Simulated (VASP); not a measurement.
Zr3Si, 4 atoms in the cell. It takes space group Pm-3m (No. 221, cubic). Conventional cell: a = 4.274 Å, b = 4.274 Å, c = 4.274 Å, α = 90.00°, β = 90.00°, γ = 90.00°. Within 4.0 Å of Zr (site symmetry 4/mmm) lie 8 Zr at 3.02 Å and 4 Si at 3.02 Å. Within 4.0 Å of Si (site symmetry m-3m) lie 12 Zr at 3.02 Å. 

| Property | Result |
| --- | --- |
| Program | VASP 6.6.1 |
| Task | single point |
| Functional | PBEsol |
| Potentials or basis | VASP PAW PBE potentials, release 64 (Zr_sv, Si) |
| Cutoff | 520 eV |
| k mesh | 8 × 8 × 8 |
| Occupations | gaussian, width 0.05 eV |
| Spin | no spin polarisation |
| Dipole correction | no |
| Further INCAR settings | ALGO = Normal; EDIFF = 1e-07; NBANDS = 28 |

Potentials or basis: VASP PAW PBE potentials, release 64 (Zr_sv, Si).

Command:

```console
$ cat potpaw_PBE.64/Zr_sv/POTCAR potpaw_PBE.64/Si/POTCAR > POTCAR
$ mpirun -np 1 vasp_std > vasp.out
```

Hardware: 1 thread of Intel(R) Xeon(R) 6975P-C (Granite Rapids), with other jobs on the host.

Task: Estimate the wall time of this run.

Result: Wall time 24 s on 1 thread of Intel(R) Xeon(R) 6975P-C (Granite Rapids), with other jobs on the host, peak memory 0.21 GiB. Counts: scf iterations 15, k points 35.
